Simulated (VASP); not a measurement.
Hf:

```
Hf
1.0
     3.19670    0.00000    0.00000
    -1.59835    2.76842    0.00000
     0.00000    0.00000    5.05780
Hf
2
Direct
  0.33333 0.66667 0.25000
  0.66667 0.33333 0.75000
```

| Property | Result |
| --- | --- |
| Program | VASP 6.6.1 |
| Task | relaxation of cell and atoms |
| Functional | PBEsol |
| Potentials or basis | VASP PAW PBE potentials, release 64 (Hf_pv) |
| Cutoff | 500 eV |
| k mesh | 12 × 12 × 8 |
| Occupations | fermi-dirac, width 0.1 eV |
| Spin | no spin polarisation |

At the start: pressure -4.1 GPa; volume 22.38 Å³/atom.

Problem. Where does the relaxation end?

Solution. Over 8 steps the energy falls by 11.0 meV/atom and the volume is 21.54 Å³/atom (-3.7 %); space group P6_3/mmc (No. 194, to 0.1 Å) before and after.

Step by step:
```csv
step,energy change (eV),largest force (eV/Å),pressure (GPa),volume (Å³)
1,0.0000,0.0000,-4.09,44.76
2,0.0112,0.0000,5.69,41.16
3,-0.0219,0.0000,-0.04,43.11
4,-0.0219,0.0000,0.05,43.07
5,-0.0219,0.0000,0.05,43.07
6,-0.0219,0.0000,0.05,43.07
7,-0.0219,0.0000,-0.05,43.11
8,-0.0219,0.0000,0.00,43.09
```

Final structure:
```cif
data_structure
_symmetry_space_group_name_H-M 'P 1'
_symmetry_Int_Tables_number 1
_cell_length_a 3.1548
_cell_length_b 3.1548
_cell_length_c 4.9993
_cell_angle_alpha 90.000
_cell_angle_beta 90.000
_cell_angle_gamma 120.000
_cell_volume 43.09
loop_
_atom_site_label
_atom_site_type_symbol
_atom_site_fract_x
_atom_site_fract_y
_atom_site_fract_z
_atom_site_occupancy
Hf1 Hf 0.33333 0.66667 0.25000 1
Hf2 Hf 0.66667 0.33333 0.75000 1
```

Caveat: the PAW data sets were made with another functional, which shifts forces and pressure a little.

Run time: the PBEsol cell relaxation behind this (2 atoms in its input) took 89 s of wall time on one MPI rank of Intel Xeon (Emerald Rapids). Command: `mpirun -np 1 vasp_std > vasp.out`. The host was shared with other jobs, which can slow a run.
